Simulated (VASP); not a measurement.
Runs of VASP 6.6.1 on Ti. The structure is that of space group Fm-3m (No. 225), or close to it. The cells are those of the table. This isn't the form of Ti at room conditions, which is hcp.

| cell | gap on the mesh (eV) | pressure (GPa) |
| --- | --- | --- |
| a = 3.014 Å, angles 60.0°, 1 atom | none | -9.8 |
| a = 2.763, b = 2.763, c = 2.727 Å, angles 60.4, 60.4, 59.1°, 1 atom | none | 24.5 |
| a = 2.799 Å, angles 60.0°, 1 atom | none | (a) |
| a = 2.837, b = 2.837, c = 2.727 Å, angles 61.3, 61.3, 57.5°, 1 atom | none | (b) |
| a = 2.943 Å, angles 60.0°, 1 atom | none | -3.5 |
| a = 2.763, b = 2.763, c = 2.799 Å, angles 59.6, 59.6, 60.9°, 1 atom | none | 19.9 |
| a = 2.800, b = 2.800, c = 2.727 Å, angles 60.9, 60.9, 58.3°, 1 atom | none | 20.0 |
| a = 2.727 Å, angles 60.0°, 1 atom | none | (c) |

Alike in all rows: task single point; level r2SCAN; potentials or basis VASP PAW PBE potentials, release 64 (Ti_sv); no spin polarisation; k mesh 20 × 20 × 20; cutoff (eV) 520; smearing gaussian 0.15 eV.

Task: Fill in the values left out.

Result: (a) 15.6; (b) 15.9; (c) 29.4.

Caveats: the PAW data sets were made with another functional, which shifts forces and pressure a little; the cell stands under pressure (at least some runs); the cell stands under tension (at least some runs).

A gap of «none» marks levels without a gap at the run's occupations.

Timing: 8 timed runs behind this (r2SCAN single point) took 2.7 to 7.8 min of wall time each (median 4.6 min), on one MPI rank of Intel Xeon Platinum 8375C (Ice Lake). Launch command: `mpirun -np 1 vasp_std > vasp.out`. The hosts were shared, so the times are rough.
